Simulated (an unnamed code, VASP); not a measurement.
One calculation of Ca, two programs

INCAR

```
SYSTEM = Ca
PREC = Accurate
ENCUT = 520
EDIFF = 1E-7
ISMEAR = 0
SIGMA = 0.15
LREAL = .False.
LASPH = .True.
NELM = 100
ALGO = Normal
ISIF = 2
LWAVE = .False.
LCHARG = .True.
GGA = PE
LELF = .True.
LVHAR = .True.
NBANDS = 11
```

KPOINTS

```
regular mesh
0
Gamma
  14 14 14
  0 0 0
```

File POSCAR:

```
Ca
1.0
    0.0000000000      2.6824320000      2.6824320000
    2.6824320000      0.0000000000      2.6824320000
    2.6824320000      2.6824320000      0.0000000000
Ca
1
Direct
    0.0000000000      0.0000000000      0.0000000000
```

Input for the unnamed code:

```yaml
crystal:
  lattice:
    - [0.0, 2.682432, 2.682432]
    - [2.682432, 0.0, 2.682432]
    - [2.682432, 2.682432, 0.0]
  atoms:
    - { symbol: Ca, position: [0.0, 0.0, 0.0] }
basis:
  ecutwfc: 420
kpoints:
  mp_grid: { grid: [14, 14, 14] }
hamiltonian:
  xc: pbe
scf:
  occupations: { method: gaussian, width: 0.15 }
output:
  forces: true
  stress: true
  eigenvalues: true
```

Change from the starting cell: strain -0.040 along x and y, -0.040 along z, atoms carried along.

Alike in both runs: task single point; functional PBE; k mesh 14 × 14 × 14; occupations gaussian, width 0.15 eV; no spin polarisation.

|  | VASP | unnamed code |
| --- | --- | --- |
| version | VASP 6.6.1 | unnamed code |
| potentials or method | VASP PAW PBE potentials, release 64 (Ca_sv) | scalar-relativistic, plane waves, PAW |
| plane-wave cutoff (eV) | 520 | 420 |
| valence electrons in the cell | 10 | 10 |

|  | VASP | unnamed code | unnamed code less VASP |
| --- | --- | --- | --- |
| gap on the k mesh at the Fermi level (eV) | none | none | - |
| pressure (GPa) | 1.8 | 1.8 | -0.02 |

A gap of «none» marks a metal or a gap that the smearing closes. With one functional, cell and mesh, what is left measures potentials, basis and numerics.

How long it took:

|  | unnamed code | VASP |
| --- | --- | --- |
| wall time | 2.1 s | not given |
| run on | 1 thread | 1 core |
| processor | Arm Neoverse V1 | Intel Xeon Platinum 8559C (Emerald Rapids) |
| launch command | `dft run input.yaml --threads 1 --pin off --max-ram 2560MiB --backend cpu --events-out ev --progress --plain --runs-dir out` | `mpirun -np 1 vasp_std > vasp.out` |

Each time is that of a single run on a shared host, so it is rough. A run may also have computed things that aren't shown. The unnamed code was a development build. These times show the scale of the cost.
